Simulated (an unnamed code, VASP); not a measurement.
# One calculation of Ca2I, two programs

Contents of INCAR:

```
PREC = Accurate
ENCUT = 600
EDIFF = 1E-7
ISMEAR = 0
SIGMA = 0.1
LREAL = F
LASPH = T
NELM = 100
ALGO = Normal
ISIF = 3
LWAVE = F
LCHARG = F
GGA = PE
IBRION = 2
NSW = 90
EDIFFG = -0.04
```

KPOINTS

```
Automatic mesh
0
Gamma
  6 6 6
```

POSCAR

```
Ca2I
1.0
    1.9026404078      1.0984899516      7.3667356686
   -1.9026404078      1.0984899516      7.3667356686
    0.0000000000     -2.1969799032      7.3667356686
Ca I
2 1
Direct
    0.7484000000      0.7484000000      0.7484000000
    0.5849000000      0.5849000000      0.5849000000
    0.0000000000      0.0000000000      0.0000000000
```

Input for the unnamed code:

```yaml
crystal:
  lattice:
    - [1.9026404078, 1.0984899516, 7.3667356686]
    - [-1.9026404078, 1.0984899516, 7.3667356686]
    - [0.0, -2.1969799032, 7.3667356686]
  atoms:
    - { symbol: Ca, position: [0.7484, 0.7484, 0.7484] }
    - { symbol: Ca, position: [0.5849, 0.5849, 0.5849] }
    - { symbol: I, position: [0.0, 0.0, 0.0] }
basis:
  ecutwfc: 420
kpoints:
  mp_grid: { grid: [6, 6, 6] }
hamiltonian:
  xc: pbe
scf:
  occupations: { method: gaussian, width: 0.1 }
  lower_state_search: "off"
output:
  forces: true
  stress: true
  eigenvalues: true
relax:
  adjacent_minimum: "off"
  f_tol: 0.04
  max_steps: 70
  cell: { stress_tol: 0.4 }
```

Alike in both runs: task relaxation of cell and atoms; functional PBE; k mesh 6 × 6 × 6; occupations gaussian, width 0.1 eV; no spin polarisation.

```csv
,VASP,unnamed code
version,VASP 6.6.1,unnamed code
potentials or method,"VASP PAW PBE potentials, release 64 (Ca_sv, I)","scalar-relativistic, plane waves, PAW"
plane-wave cutoff (eV),600,420
valence electrons in the cell,27,37
```

The unnamed code gave:

```
gap on the k mesh at the Fermi level, each at its own relaxed structure (eV)  : none
relaxed volume (Å³/atom)                                                      : 37.45
relaxed length of the cell vector where the two differ most in proportion (Å) : 8.154
```

**Question.** Which values does VASP return?

**Answer.** gap on the k mesh at the Fermi level, each at its own relaxed structure (eV): none; relaxed volume (Å³/atom): 37.80; relaxed length of the cell vector where the two differ most in proportion (Å): 8.195.

A gap of «none» marks a metal or a gap that the smearing closes. VASP's potentials hold 27 valence electrons a cell and the unnamed code's 37, so a difference there can come from the potentials and not from the codes.

Spin-orbit coupling is off throughout. Noted on VASP's run: the volume moved by over 15 %.

Cost of the runs:

- unnamed code: 72 s of wall time on 1 thread of an Intel Xeon Platinum 8259CL (Skylake/Cascade Lake), started by `dft run input.yaml --threads 1 --pin off --max-ram 2560MiB --backend cpu --events-out ev --progress --plain --runs-dir out`.

Each time is that of a single run on a shared host, so it is rough. The unnamed code's time covers its whole relaxation, of 6 steps. The unnamed code was a development build.
